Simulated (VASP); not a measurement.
# Ga3As3C in VASP: further runs

The runs below take Ga3As3C through single point, with PBE.

All numbers are computed with VASP 6.6.1; they aren't measurements. Logs are shortened: lines on timing, memory, paths and dates and some standing lists are left out, and cuts for length are marked.

## 1. The cell of the first run

The cell holds a slab with vacuum, 7 atoms: a = 4.063 Å, b = 5.746 Å, c = 19.892 Å, α = 90.00°, β = 90.00°, γ = 90.00°.

## 2. Single point, PBE, collinear spin

INCAR reads:

```
ALGO = Normal ; DIPOL = 0.5 0.5 0.330
EDIFF = 1E-6 ; ENCUT = 520
GGA = PE ; IDIPOL = 3
ISIF = 2 ; ISMEAR = 0
ISPIN = 2 ; LASPH = T
LCHARG = T ; LDIPOL = T
LELF = T ; LORBIT = 11
LREAL = F ; LVACPOTAV = T
LVHAR = T ; LWAVE = F
MAGMOM = 0 0 0 0 0 0 2 ; NBANDS = 42
NELM = 150 ; PREC = Accurate
SIGMA = 0.05
```

KPOINTS reads:

```
k-points
0
Gamma
  7 5 1
```

POSCAR reads:

```
Ga3As3C
1.0
    4.0629609257      0.0000000000      0.0000000000
    0.0000000000      5.7458944445      0.0000000000
    0.0000000000      0.0000000000     19.8924422580
Ga As C
3 3 1
Direct
    0.5000000000      0.5000000000      0.2010813930
    0.0000000000      0.0635978709      0.3146195193
    0.5000000000      0.4877934284      0.3796180935
    0.0000000000      0.2500000000      0.2010813930
    0.5000000000      0.8095619862      0.2945554352
    0.0000000000      0.2894090607      0.4218909950
    0.0000000000      0.4560757273      0.4997342107
```

Potentials or basis: VASP PAW PBE potentials, release 64 (Ga_d, As, C).

Command:

```
$ cat potpaw_PBE.64/Ga_d/POTCAR potpaw_PBE.64/As/POTCAR potpaw_PBE.64/C/POTCAR > POTCAR
$ mpirun -np 1 vasp_std > vasp.out
```

OUTCAR:

```text
EDIFF = 1E-6
   ENCUT = 520
   GGA = PE
   ISIF = 2
   ISMEAR = 0
   ISPIN = 2
   LASPH = T
   LORBIT = 11
   LREAL = F
   NELM = 150
   PREC = Accurate

 ion  position               nearest neighbor table
   1  0.500  0.500  0.201-   4 2.49   4 2.49   5 2.57
   2  0.000  0.064  0.315-   6 2.50   4 2.50   5 2.53   5 2.53
   3  0.500  0.488  0.380-   6 2.48   6 2.48   5 2.51
   4  0.000  0.250  0.201-   1 2.49   1 2.49   2 2.50
   5  0.500  0.810  0.295-   3 2.51   2 2.53   2 2.53   1 2.57
   6  0.000  0.289  0.422-   7 1.82   3 2.48   3 2.48   2 2.50
   7  0.000  0.456  0.500-   6 1.82

  LATTYP: Found a simple orthorhombic cell.
 ALAT       =     4.0629609257
 B/A-ratio  =     1.4142135624
 C/A-ratio  =     4.8960456725

  Lattice vectors:

 A1 = (   4.0629609257,   0.0000000000,   0.0000000000)
 A2 = (   0.0000000000,   5.7458944445,   0.0000000000)
 A3 = (   0.0000000000,   0.0000000000,  19.8924422580)

Analysis of symmetry for initial positions (statically):
=====================================================================
 Subroutine PRICEL returns:
 Original cell was already a primitive cell.

 Routine SETGRP: Setting up the symmetry group for a
 simple orthorhombic supercell.

 Subroutine GETGRP returns: Found  2 space group operations
 (whereof  2 operations were pure point group operations)
 out of a pool of  8 trial point group operations.

The static configuration has the point symmetry C_1h.

Analysis of symmetry for dynamics (positions and initial velocities):
=====================================================================
 Subroutine PRICEL returns:
 Original cell was already a primitive cell.

 Routine SETGRP: Setting up the symmetry group for a
 simple orthorhombic supercell.

 Subroutine GETGRP returns: Found  2 space group operations
 (whereof  2 operations were pure point group operations)
 out of a pool of  8 trial point group operations.

The dynamic configuration has the point symmetry C_1h.

Analysis of structural, dynamic, and magnetic symmetry:
=====================================================================
 Subroutine PRICEL returns:
 Original cell was already a primitive cell.

 Routine SETGRP: Setting up the symmetry group for a
 simple orthorhombic supercell.

 Subroutine GETGRP returns: Found  2 space group operations
 (whereof  2 operations were pure point group operations)
[... 143 lines left out ...]

 Free energy of the ion-electron system (eV)
  ---------------------------------------------------
  ext. energy  EPLUGINS =         0.00000000
  ---------------------------------------------------
  free energy    TOTEN  =       -25.94178861 eV

  energy without entropy =      -25.93779437  energy(sigma->0) =      -25.93979149

 E-fermi :  -1.9956     XC(G=0):  -3.9097

 val. band max:       -2.0358049065   @ k =   0.1429   0.2000   0.0000
 cond. band min:      -1.9681478286   @ k =   0.4286   0.4000   0.0000
 fundamental gap:      0.0676570780
 Fermi energy:        -1.9955961938

 spin component 1

 k-point     1 :       0.0000    0.0000    0.0000
  band No.  band energies     occupation
      1     -17.4933      1.00000
      2     -17.3947      1.00000
      3     -17.3758      1.00000
      4     -17.3680      1.00000
      5     -17.3650      1.00000
      6     -17.3524      1.00000
[... 517 lines left out ...]
     40       3.7934      0.00000
     41       4.1589      0.00000
 Fermi energy:        -1.9955961938

 spin component 2

 k-point     1 :       0.0000    0.0000    0.0000
  band No.  band energies     occupation
      1     -17.4891      1.00000
      2     -17.3921      1.00000
      3     -17.3712      1.00000
      4     -17.3642      1.00000
      5     -17.3621      1.00000
      6     -17.3497      1.00000
[... 517 lines left out ...]
     40       3.8072      0.00000
     41       4.1724      0.00000
 [bands above 41 left out]

------------------------ aborting loop because EDIFF is reached ----------------------------------------

  FORCE on cell =-STRESS in cart. coord.  units (eV):
  Direction    XX          YY          ZZ          XY          YZ          ZX
  --------------------------------------------------------------------------------------
  -------------------------------------------------------------------------------------
  Total        0.9577024      0.8700680     -0.0745488      0.0000000      0.4529226      0.0000000
  in kB        3.3040967      3.0017560     -0.2571952      0.0000000      1.5625942      0.0000000
  external PRESSURE =       2.0162192 kB  Pullay stress =       0.0000000 kB

 VOLUME and BASIS-vectors are now :
 -----------------------------------------------------------------------------
  energy-cutoff  :      520.00
  volume of cell :      464.40
      direct lattice vectors                 reciprocal lattice vectors
     4.062960926  0.000000000  0.000000000     0.246125921  0.000000000  0.000000000
     0.000000000  5.745894445  0.000000000     0.000000000  0.174037308  0.000000000
     0.000000000  0.000000000 19.892442258     0.000000000  0.000000000  0.050270348

 POSITION                                       TOTAL-FORCE (eV/Angst)
 -----------------------------------------------------------------------------------
      2.03148      2.87295      4.00000         0.000000     -0.369865      0.643867
      0.00000      0.36543      6.25855         0.000000     -0.458505     -0.766855
      2.03148      2.80281      7.55153         0.000000      0.173394     -0.431771
      0.00000      1.43647      4.00000         0.000000      0.394822     -0.424102
      2.03148      4.65166      5.85943         0.000000      0.325591      0.525482
      0.00000      1.66291      8.39244         0.000000     -0.424180      0.310777
      0.00000      2.62056      9.94093         0.000000      0.358743      0.142603
 -----------------------------------------------------------------------------------
    total drift:                                0.000000      0.000663      0.000755

  FREE ENERGIE OF THE ION-ELECTRON SYSTEM (eV)
  ---------------------------------------------------
  free  energy   TOTEN  =       -25.9417886105 eV

  energy  without entropy=      -25.9377943699  energy(sigma->0) =      -25.93979149

 vacuum level on the upper side and lower side of the slab         3.887         2.076

 total charge

# of ion       s       p       d       tot
------------------------------------------
    1        0.981   0.587   9.963  11.530
    2        0.914   0.689   9.985  11.589
    3        1.008   0.603   9.962  11.574
    4        1.268   1.447   0.023   2.738
    5        1.251   1.480   0.027   2.758
    6        1.240   1.555   0.081   2.876
    7        1.026   1.106   0.000   2.132
--------------------------------------------------
tot          7.689   7.467  30.042  45.197

 magnetization (x)

# of ion       s       p       d       tot
------------------------------------------
    1        0.005   0.009  -0.000   0.013
    2        0.002  -0.001   0.000   0.002
    3        0.017  -0.000   0.000   0.017
    4        0.000   0.001   0.000   0.001
    5        0.002   0.011  -0.000   0.013
    6       -0.000  -0.010   0.003  -0.007
    7        0.003   0.078   0.000   0.081
--------------------------------------------------
tot          0.030   0.088   0.004   0.121
```

OSZICAR:

```text
N       E                     dE             d eps       ncg     rms          rms(c)
DAV:   1     0.387337820608E+03    0.38734E+03   -0.24464E+04  2144   0.126E+03
DAV:   2     0.289179272910E+02   -0.35842E+03   -0.34339E+03  2360   0.290E+02
[... 34 lines left out ...]
DAV:  37    -0.259417541510E+02   -0.30338E-04   -0.83039E-06  2180   0.132E-02    0.133E-02
DAV:  38    -0.259417703718E+02   -0.16221E-04   -0.54095E-06  2312   0.757E-03    0.826E-03
DAV:  39    -0.259417805307E+02   -0.10159E-04   -0.92123E-07  1736   0.385E-03    0.642E-03
DAV:  40    -0.259417860245E+02   -0.54938E-05   -0.77502E-07  1710   0.365E-03    0.504E-03
DAV:  41    -0.259417886916E+02   -0.26671E-05   -0.17667E-06  2070   0.406E-03    0.217E-03
DAV:  42    -0.259417886105E+02    0.81039E-07   -0.43642E-07  1614   0.237E-03
   1 F= -.25941789E+02 E0= -.25939791E+02  d E =-.399424E-02  mag=     0.2224
```

stdout:

```text
POSCAR found type information on POSCAR GaAsC
 POSCAR found :  3 types and       7 ions
 scaLAPACK will be used
 LDA part: xc-table for (Slater+PW92), standard interpolation
 POSCAR, INCAR and KPOINTS ok, starting setup
 FFT: planning ... GRIDC
 FFT: planning ... GRID_SOFT
 FFT: planning ... GRID
 WAVECAR not read
 entering main loop
 -----------------------------------------------------------------------------
|                                                                             |
|           W    W    AA    RRRRR   N    N  II  N    N   GGGG   !!!           |
|           W    W   A  A   R    R  NN   N  II  NN   N  G    G  !!!           |
|           W    W  A    A  R    R  N N  N  II  N N  N  G       !!!           |
|           W WW W  AAAAAA  RRRRR   N  N N  II  N  N N  G  GGG   !            |
|           WW  WW  A    A  R   R   N   NN  II  N   NN  G    G                |
|           W    W  A    A  R    R  N    N  II  N    N   GGGG   !!!           |
|                                                                             |
|     Did not find any points to average over, which means that no vacuum     |
|     field-free region was found. Please increase the size of  your cell     |
|     in the dimension of the dipole correction to obtain accurate            |
|     workfunction values.                                                    |
|                                                                             |
 -----------------------------------------------------------------------------
```

It took 35 min on 1 thread of Oxide Virtual Turin-like, shared host; peak memory 0.83 GiB.

Results:

| Property | Result |
| --- | --- |
| Free energy | -25.9418 eV |
| Largest force | 0.893 eV/Å |
| Net moment | 0.22 μB per cell |
| Site moments | Ga +0.01, +0.00, +0.02; As +0.00, +0.01, -0.01; C +0.08 μB |
| Valence electrons inside the program's atomic spheres | Ga 11.53, 11.59, 11.57; As 2.74, 2.76, 2.88; C 2.13 |

Forces in eV/Å, atoms in the order of the input:
```
Ga   0.000 -0.370  0.644
Ga   0.000 -0.459 -0.767
Ga   0.000  0.173 -0.432
As   0.000  0.395 -0.424
As   0.000  0.326  0.525
As   0.000 -0.424  0.311
C    0.000  0.359  0.143
```

## 3. Single point, PBE, collinear spin

INCAR reads:

```
SYSTEM = Ga3As3C
ALGO = Normal
DIPOL = 0.5 0.5 0.327
EDIFF = 1E-6
ENCUT = 520
GGA = PE
IDIPOL = 3
ISIF = 2
ISMEAR = 0
ISPIN = 2
LASPH = .TRUE.
LCHARG = .FALSE.
LDIPOL = .TRUE.
LORBIT = 11
LREAL = .FALSE.
LWAVE = .FALSE.
MAGMOM = 0 0 0 0 0 0 2
NBANDS = 42
NELM = 150
PREC = Accurate
SIGMA = 0.05
```

KPOINTS reads:

```
k-points
0
G
  7 5 1
  0 0 0
```

POSCAR: that of step 2 with these lines changed.

```diff
@@ -14,2 +14,2 @@
     0.0000000000      0.2894090607      0.4218909950
-    0.0000000000      0.4560757273      0.4997342107
+    0.5000000000      0.4560757273      0.4747404565
```

Potentials or basis: VASP PAW PBE potentials, release 64 (Ga_d, As, C).

Command:

```
$ cat potpaw_PBE.64/Ga_d/POTCAR potpaw_PBE.64/As/POTCAR potpaw_PBE.64/C/POTCAR > POTCAR
$ mpirun -np 1 vasp_std > vasp.out
```

It took 19 min on 1 thread of Oxide Virtual Turin-like, shared host; peak memory 0.8 GiB.

The run converged. Its results:

| Property | Result |
| --- | --- |
| Free energy | -26.1648 eV |
| Largest force | 2.467 eV/Å |
| Net moment | 0.58 μB per cell |
| Site moments | Ga -0.00, +0.00, +0.05; As +0.01, +0.00, +0.04; C +0.20 μB |
| Valence electrons inside the program's atomic spheres | Ga 11.52, 11.59, 11.78; As 2.74, 2.75, 2.70; C 2.11 |

Forces on the atoms (eV/Å):
```
Ga   0.000 -0.285  1.080
Ga   0.000 -0.229 -0.279
Ga   0.000  1.966 -1.491
As   0.000  0.316 -0.856
As   0.000 -0.231 -0.045
As   0.000 -0.657  1.599
C    0.000 -0.880 -0.009
```

Levels at points of the mesh, in eV from the Fermi level:
Spin up:
| k point | band 27 | band 28 | band 29 | band 30 | band 31 | band 32 |
| --- | --- | --- | --- | --- | --- | --- |
| (0.00, 0.00, 0.00) | -0.88 | -0.73 | -0.64 | -0.07 | 0.56 | 1.60 |
Spin down:
```tsv
k point	band 25	band 26	band 27	band 28	band 29	band 30	band 31	band 32	band 33	band 34
(0.00, 0.00, 0.00)	-2.05	-1.95	-0.78	-0.63	-0.39	0.24	0.60	1.69	2.18	2.71
```

Caveat: a moment this small can come from the mesh or the smearing.
